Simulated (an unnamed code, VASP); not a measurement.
**One calculation of CO2, two programs**

INCAR

```
  PREC = Accurate
  ENCUT = 600
  EDIFF = 1E-6
  ISMEAR = -1
  SIGMA = 0.05
  LREAL = False
  LASPH = True
  NELM = 100
  ALGO = Normal
  ISIF = 3
  LWAVE = False
  LCHARG = False
  GGA = RE
  IVDW = 12
  IBRION = 2
  NSW = 60
  EDIFFG = -0.01
```

File KPOINTS:

```
regular mesh
0
Gamma
  9 9 9
```

File POSCAR:

```
CO2
1.0
   -1.9747270000      1.9747270000      3.0140580000
    1.9747270000     -1.9747270000      3.0140580000
    1.9747270000      1.9747270000     -3.0140580000
O C
4 2
Direct
    0.8750000000      0.9597980000      0.5847980000
    0.3750000000      0.2902020000      0.4152020000
    0.0402020000      0.6250000000      0.9152020000
    0.7097980000      0.1250000000      0.0847980000
    0.0000000000      0.0000000000      0.0000000000
    0.7500000000      0.2500000000      0.5000000000
```

input.yaml

```yaml
crystal:
  lattice:
    - [-1.974727, 1.974727, 3.014058]
    - [1.974727, -1.974727, 3.014058]
    - [1.974727, 1.974727, -3.014058]
  atoms:
    - { symbol: O, position: [0.875, 0.959798, 0.584798] }
    - { symbol: O, position: [0.375, 0.290202, 0.415202] }
    - { symbol: O, position: [0.040202, 0.625, 0.915202] }
    - { symbol: O, position: [0.709798, 0.125, 0.084798] }
    - { symbol: C, position: [0.0, 0.0, 0.0] }
    - { symbol: C, position: [0.75, 0.25, 0.5] }
hamiltonian:
  xc: revpbe
  pseudopotentials: { kind: paw }
  dispersion: d3bj
kpoints:
  mp_grid: { grid: [9, 9, 9] }
scf:
  occupations: { method: fermi_dirac, width: 0.05 }
output:
  forces: true
  stress: true
  write_density: true
  write_potential: true
  elf: true
  volumetric_format: npy
relax:
  f_tol: 0.01
  max_steps: 40
  cell: { stress_tol: 0.05 }
```

Alike in both runs: task relaxation of cell and atoms; functional revPBE; dispersion D3(BJ); k mesh 9 × 9 × 9; occupations fermi-dirac, width 0.05 eV; no spin polarisation.

|  | VASP | unnamed code |
| --- | --- | --- |
| version | VASP 6.6.1 | unnamed code |
| potentials or method | VASP PAW PBE potentials, release 64 (O, C) | unnamed-code PAW |
| plane-wave cutoff (eV) | 600 | 420 |
| valence electrons in the cell | 32 | 32 |

|  | VASP | unnamed code | unnamed code less VASP |
| --- | --- | --- | --- |
| gap on the k mesh at the Fermi level, each at its own relaxed structure (eV) | 7.72 | 7.80 | +0.077 |
| relaxed volume (Å³/atom) | 7.77 | 7.76 | -0.011 |
| relaxed length of the cell vector where the two differ most in proportion (Å) | 4.093 | 4.092 | -0.0007 |

VASP's potentials were made for PBE, not for revPBE.

Noted on the unnamed code's run: Pulay correction over one GPa; odd divisions of the mesh miss points on the zone boundary, where band edges often lie, so the gap on the mesh can be too wide; the plane-wave basis is chosen anew once the cell has moved, so the energies of steps on either side of that aren't comparable.

Time and hardware:

|  | VASP | unnamed code |
| --- | --- | --- |
| wall time | not given | 8.5 s |
| run on | 1 core | 2 threads |
| processor | Intel Xeon 6975P-C (Granite Rapids) | AMD EPYC 9R45 (Zen 5) |
| launch command | `mpirun -np 1 vasp_std > vasp.out` | `dft run input.yaml --threads 2 --pin off --max-ram 5632MiB --backend cpu --events-out ev --progress --plain --runs-dir out` |

Each time is that of a single run on a host shared with other jobs, which can slow it. The unnamed code's time covers its whole relaxation, of 7 steps. The unnamed code was a development build.
